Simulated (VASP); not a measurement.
# Ba2Ho3Te (P1) in VASP: single point with PBE

Aim: the single point of Ba2Ho3Te with PBE.

Everything below comes from runs of VASP 6.6.1. Logs are shortened: lines on timing, memory, paths and dates and some standing lists are left out, and cuts for length are marked.

### 1 The cell of the first run

The typed cell holds 12 atoms: a = 5.127 Å, b = 8.070 Å, c = 11.702 Å, α = 86.15°, β = 90.00°, γ = 90.00°.

### 2 Single point, PBE

File INCAR:

```
  ALGO = Normal
  EDIFF = 1E-6
  ENCUT = 500
  GGA = PE
  GGA_COMPAT = F
  ISIF = 2
  ISMEAR = 0
  LASPH = T
  LCHARG = F
  LMAXMIX = 6
  LREAL = F
  LWAVE = F
  NBANDS = 65
  NELM = 200
  PREC = Accurate
  SIGMA = 0.2
```

File KPOINTS:

```
k-points
0
Gamma
  4 2 2
```

File POSCAR:

```
Ba2Ho3Te
1.0
    5.1267109997      0.0017540517     -0.0021689757
   -0.0029756756      8.0636084850      0.3145380259
    0.0045390103      0.3293554609     11.6975771095
Ba Ho Te
4 6 2
Direct
    0.5000863686      0.1209301937      0.8794972391
    0.9999920584      0.7434726558      0.7937078203
   -0.0000036440      0.3790654541      0.1204941557
    0.4999779113      0.7565544441      0.2063041870
    0.4999948694      0.2969243960      0.4062053471
    0.9999745247      0.5938931930      0.4638235557
   -0.0000223391      0.2030571664      0.5938364634
    0.4999400694      0.9060890109      0.5361876152
    0.9999806475      0.0167868563      0.3494455970
    0.4999418393      0.4832159773      0.6505669485
    0.5000143444      0.5312716695     -0.0599003464
    1.0001233500      0.9687389830      0.0598314177
```

Potentials or basis: VASP PAW PBE potentials, release 64 (Ba_sv, Ho_3, Te), 4f in core.

Run with:

```sh
$ cat potpaw_PBE.64/Ba_sv/POTCAR potpaw_PBE.64/Ho_3/POTCAR potpaw_PBE.64/Te/POTCAR > POTCAR
$ mpirun -np 1 vasp_std > vasp.out
```

OUTCAR:

```text
EDIFF = 1E-6
   ENCUT = 500
   GGA = PE
   ISIF = 2
   ISMEAR = 0
   LASPH = T
   LREAL = F
   NELM = 200
   PREC = Accurate

 ion  position               nearest neighbor table
   1  0.500  0.121  0.879-  11 3.43  12 3.49  12 3.49  10 3.83   2 4.16   2 4.16   7 4.23   7 4.23
                             3 4.43   3 4.43   4 4.67
   2  1.000  0.743  0.794-  11 3.47  11 3.47  12 3.71  10 3.78  10 3.78   8 4.10   8 4.10   6 4.12
                             1 4.16   1 4.16   7 4.25   3 4.67
   3  1.000  0.379  0.120-  12 3.43  11 3.49  11 3.49   9 3.83   4 4.16   4 4.16   5 4.23   5 4.23
                             1 4.43   1 4.43   2 4.67
   4  0.500  0.757  0.206-  12 3.47  12 3.47  11 3.71   9 3.78   9 3.78   6 4.10   6 4.10   8 4.12
                             3 4.16   3 4.16   5 4.25   1 4.67
   5  0.500  0.297  0.406-  10 3.32   8 3.41   7 3.43   7 3.43   9 3.51   9 3.51   6 3.60   6 3.60
                             3 4.23   3 4.23   4 4.25
   6  1.000  0.594  0.464-   7 3.41  10 3.45  10 3.45   9 3.58   5 3.60   5 3.60   8 3.73   8 3.73
                             4 4.10   4 4.10   2 4.12
   7  1.000  0.203  0.594-   9 3.32   6 3.41   5 3.43   5 3.43  10 3.51  10 3.51   8 3.60   8 3.60
                             1 4.23   1 4.23   2 4.25
   8  0.500  0.906  0.536-   5 3.41   9 3.45   9 3.45  10 3.58   7 3.60   7 3.60   6 3.73   6 3.73
                             2 4.10   2 4.10   4 4.12
   9  1.000  0.017  0.349-   7 3.32  12 3.44   8 3.45   8 3.45   5 3.51   5 3.51   6 3.58   4 3.78
                             4 3.78   3 3.83
  10  0.500  0.483  0.651-   5 3.32  11 3.44   6 3.45   6 3.45   7 3.51   7 3.51   8 3.58   2 3.78
                             2 3.78   1 3.83
  11  0.500  0.531  0.940-   1 3.43  10 3.44   2 3.47   2 3.47   3 3.49   3 3.49   4 3.71
  12  0.000  0.969  0.060-   3 3.43   9 3.44   4 3.47   4 3.47   1 3.49   1 3.49   2 3.71

  LATTYP: Found a triclinic cell.
 ALAT       =     8.0697413108
 B/A-ratio  =     1.4501349257
 C/A-ratio  =     0.6353006325
 COS(alpha) =     0.0000254003
 COS(beta)  =     0.0000433554
 COS(gamma) =     0.0670851992

  Lattice vectors:

 A1 = (   0.0029756756,  -8.0636084850,  -0.3145380259)
 A2 = (  -0.0045390103,  -0.3293554609, -11.6975771095)
 A3 = (   5.1267109997,   0.0017540517,  -0.0021689757)

Analysis of symmetry for initial positions (statically):
=====================================================================
 Subroutine PRICEL returns:
 Original cell was already a primitive cell.

 Routine SETGRP: Setting up the symmetry group for a
 triclinic supercell.

 Subroutine GETGRP returns: Found  1 space group operations
 (whereof  1 operations were pure point group operations)
 out of a pool of  2 trial point group operations.

The static configuration has the point symmetry C_1 .

Analysis of symmetry for dynamics (positions and initial velocities):
=====================================================================
 Subroutine PRICEL returns:
 Original cell was already a primitive cell.

 Routine SETGRP: Setting up the symmetry group for a
 triclinic supercell.

 Subroutine GETGRP returns: Found  1 space group operations
 (whereof  1 operations were pure point group operations)
 out of a pool of  2 trial point group operations.

The dynamic configuration has the point symmetry C_1 .

 Subroutine INISYM returns: Found  1 space group operations
 (whereof  1 operations are pure point group operations),
 and found     1 'primitive' translations

----------------------------------------------------------------------------------------

                                     Primitive cell

  volume of cell :     483.0444

  direct lattice vectors                    reciprocal lattice vectors
     5.126711000  0.001754052 -0.002168976     0.195056772  0.000075016 -0.000077800
    -0.002975676  8.063608485  0.314538026    -0.000043956  0.124150292 -0.003495542
     0.004539010  0.329355461 11.697577109     0.000037350 -0.003338283  0.085581766

  length of vectors
     5.126711759  8.069741311 11.702213716     0.195056802  0.124199500  0.085646858

  position of ions in fractional coordinates (direct lattice)
     0.500086369  0.120930194  0.879497239
     0.999992058  0.743472656  0.793707820
     0.999996356  0.379065454  0.120494156
     0.499977911  0.756554444  0.206304187
[... 36 lines left out ...]
    -0.000021978  0.062075146 -0.001747771    -0.000000000  0.500000000 -0.000000000
     0.000018675 -0.001669142  0.042790883     0.000000000  0.000000000  0.500000000

  Length of vectors
     0.048764201  0.062099750  0.042823429

  Shift w.r.t. Gamma in fractional coordinates (k-lattice)
     0.000000000  0.000000000  0.000000000

 Subroutine IBZKPT returns following result:
 ===========================================

 Found     12 irreducible k-points:

 Following reciprocal coordinates:
            Coordinates               Weight
  0.000000  0.000000  0.000000      1.000000
  0.250000 -0.000000  0.000000      2.000000
  0.500000 -0.000000  0.000000      1.000000
  0.000000  0.500000 -0.000000      1.000000
  0.250000  0.500000  0.000000      2.000000
  0.500000  0.500000 -0.000000      1.000000
  0.000000  0.000000  0.500000      1.000000
  0.250000  0.000000  0.500000      2.000000
  0.500000 -0.000000  0.500000      1.000000
  0.000000  0.500000  0.500000      1.000000
  0.250000  0.500000  0.500000      2.000000
  0.500000  0.500000  0.500000      1.000000
   k-points           NKPTS =     12   k-points in BZ     NKDIM =     12   number of bands    NBANDS=     65
   number of dos      NEDOS =    301   number of ions     NIONS =     12
   total plane-waves  NPLWV = 216000
   dimension x,y,z NGX =    40 NGY =   60 NGZ =   90
   dimension x,y,z NGXF=    80 NGYF=  120 NGZF=  180
   ions per type =               4   6   2
   NGX,Y,Z   is equivalent  to a cutoff of  12.97, 12.36, 12.79 a.u.
   NGXF,Y,Z  is equivalent  to a cutoff of  25.94, 24.72, 25.57 a.u.
 SYSTEM =  unknown system
   PREC   = accura    normal or accurate (medium, high low for compatibility)
   ISTART =      0    job   : 0-new  1-cont  2-samecut
   ICHARG =      2    charge: 1-file 2-atom 10-const
   ISPIN  =      1    spin polarized calculation?
   LNONCOLLINEAR =      F non collinear calculations
   LSORBIT =      F    spin-orbit coupling
   LASPH  =      T    aspherical Exc in radial PAW
   ENCUT  =  500.0 eV  36.75 Ry    6.06 a.u.   9.35 14.71 21.34*2*pi/ulx,y,z
   NELM   =    200;   NELMIN=  2; NELMDL= -5     # of ELM steps
   EDIFF  = 0.1E-05   stopping-criterion for ELM
   LREAL  =      F    real-space projection
   EDIFFG = 0.1E-04   stopping-criterion for IOM
   NSW    =      0    number of steps for IOM
   IBRION =     -1    ionic relax: 0-MD 1-quasi-New 2-CG
   NFREE  =      0    steps in history (QN), initial steepest desc. (CG)
   ISIF   =      2    stress and relaxation
   ISYM   =      2    0-nonsym 1-usesym 2-fastsym
   POTIM  = 0.5000    time-step for ionic-motion
   TEBEG  =    0.0;   TEEND  =   0.0 temperature during run
   PSTRESS=    0.0 pullay stress
   NELECT =     106.0000    total number of electrons
   NUPDOWN=      -1.0000    fix difference up-down
   EMIN   =  10.00;   EMAX   =-10.00  energy-range for DOS
   EFERMI =   0.00;   METHOD = LEGACY
   ISMEAR =     0;   SIGMA  =   0.20  broadening in eV -4-tet -1-fermi 0-gaus
   EFERMI_NEDOS =   21; number of points for ismear=-14 and -15
   IALGO  =     38    algorithm
   IMIX   =      4    mixing-type and parameters
     AMIX     =   0.40;   BMIX     =  1.00
     AMIX_MAG =   1.60;   BMIX_MAG =  1.00
  volume/ion in A,a.u.               =      40.25       271.65
  Fermi-wavevector in a.u.,A,eV,Ry     =   0.987448  1.866007 13.266421  0.975054
  Thomas-Fermi vector in A             =   2.118903
   LORBIT       =      0    0 simple, 1 ext, 2 COOP (PROOUT), +10 PAW based schemes
   GGA     = PE    functional components
   LHFCALC =     F    Hartree Fock is set to
   AEXX    =    0.0000 exact exchange contribution
   IVDW    =     0    specifies the selected vdW correction
   LEPSILON=     F    determine dielectric tensor
   LRPA    =     F    only Hartree local field effects (RPA)
 non-spin polarized calculation
 Gauss-broadening in eV      SIGMA  =   0.20
  energy-cutoff  :      500.00
  volume of cell :      483.04
 maximum number of plane-waves:     12291
 NGX is ok and might be reduce to    40

 number of electron     106.0000002 magnetization

 Free energy of the ion-electron system (eV)
  ---------------------------------------------------
  ext. energy  EPLUGINS =         0.00000000
  ---------------------------------------------------
  free energy    TOTEN  =       -45.32153291 eV

  energy without entropy =      -44.97601701  energy(sigma->0) =      -45.14877496

 E-fermi :   2.9900     XC(G=0):  -8.7118

 val. band max:        2.9757504493   @ k =   0.2500   0.5000   0.5000
 cond. band min:       2.9973517762   @ k =   0.2500   0.0000   0.5000
 fundamental gap:      0.0216013269
 Fermi energy:         2.9900373377

 k-point     1 :       0.0000    0.0000    0.0000
  band No.  band energies     occupation
      1     -25.7409      2.00000
      2     -25.7237      2.00000
      3     -25.4096      2.00000
      4     -25.4088      2.00000
      5     -21.4135      2.00000
      6     -21.3914      2.00000
[... 805 lines left out ...]
     64       4.3664      0.00000
     65       4.5851      0.00000

------------------------ aborting loop because EDIFF is reached ----------------------------------------

  FORCE on cell =-STRESS in cart. coord.  units (eV):
  Direction    XX          YY          ZZ          XY          YZ          ZX
  --------------------------------------------------------------------------------------
  -------------------------------------------------------------------------------------
  Total        0.9172794      0.8145181      0.8303230     -0.0005759     -0.0483299      0.0037895
  in kB        3.0424620      2.7016200      2.7540421     -0.0019103     -0.1603022      0.0125691
  external PRESSURE =       2.8327080 kB  Pullay stress =       0.0000000 kB

 VOLUME and BASIS-vectors are now :
 -----------------------------------------------------------------------------
  energy-cutoff  :      500.00
  volume of cell :      483.04
      direct lattice vectors                 reciprocal lattice vectors
     5.126711000  0.001754052 -0.002168976     0.195056772  0.000075016 -0.000077800
    -0.002975676  8.063608485  0.314538026    -0.000043956  0.124150292 -0.003495542
     0.004539010  0.329355461 11.697577109     0.000037350 -0.003338283  0.085581766

 POSITION                                       TOTAL-FORCE (eV/Angst)
 -----------------------------------------------------------------------------------
      2.56743      1.26568     10.32494        -0.000038     -0.010709     -0.010649
      5.12806      6.25824      9.51614         0.000208      0.010888     -0.010889
      5.12611      3.09807      1.52655         0.000173      0.011120      0.010082
      2.56193      6.16938      2.65014         0.001167     -0.011157      0.010001
      2.56429      2.52895      4.84393        -0.000519      0.011448     -0.035145
      5.12692      4.94344      5.61024        -0.000078     -0.000638     -0.009015
      5.12869      1.83471      7.00815        -0.000134     -0.012208      0.034161
      2.56279      7.48382      6.55601         0.000644      0.001215      0.008691
      5.12815      0.25221      4.09078        -0.000074      0.001528     -0.010338
      2.56457      4.11161      7.76096         0.000705     -0.000987      0.010967
      2.56612      4.59447     11.16291        -0.000399     -0.003456      0.000907
     -0.00198      7.83124      1.00459        -0.001655      0.002955      0.001227
 -----------------------------------------------------------------------------------
    total drift:                               -0.000021     -0.000320      0.000827

  FREE ENERGIE OF THE ION-ELECTRON SYSTEM (eV)
  ---------------------------------------------------
  free  energy   TOTEN  =       -45.3215329140 eV

  energy  without entropy=      -44.9760170111  energy(sigma->0) =      -45.14877496
```

Run time: 11 min. Hardware: 1 thread of Intel Xeon Platinum 8488C (Sapphire Rapids), shared host; peak memory 0.66 GiB.

What came out:

```yaml
Free_energy: -45.3215 eV
Pressure: 0.3 GPa
Largest_force: 0.037 eV/Å
Band_gap_on_the_k_mesh: zero (bands 53 and 54 overlap by 0.25 eV)
```

Forces on the atoms (eV/Å):
```
Ba   0.000 -0.011 -0.011
Ba   0.000  0.011 -0.011
Ba   0.000  0.011  0.010
Ba   0.001 -0.011  0.010
Ho  -0.001  0.011 -0.035
Ho   0.000 -0.001 -0.009
Ho   0.000 -0.012  0.034
Ho   0.001  0.001  0.009
Ho   0.000  0.002 -0.010
Ho   0.001 -0.001  0.011
Te   0.000 -0.003  0.001
Te  -0.002  0.003  0.001
```

Caveat: the k points lie up to 0.39 Å⁻¹ apart; spin-orbit coupling is left out, which moves the levels of the heavy elements; the 4f electrons are frozen in the core, so they carry no moment and show no levels. Spin polarisation is off, so any magnetic state and its effect on volume and gap are missing.

The gap in the log of VASP goes by the Fermi energy; the results here count the filled bands.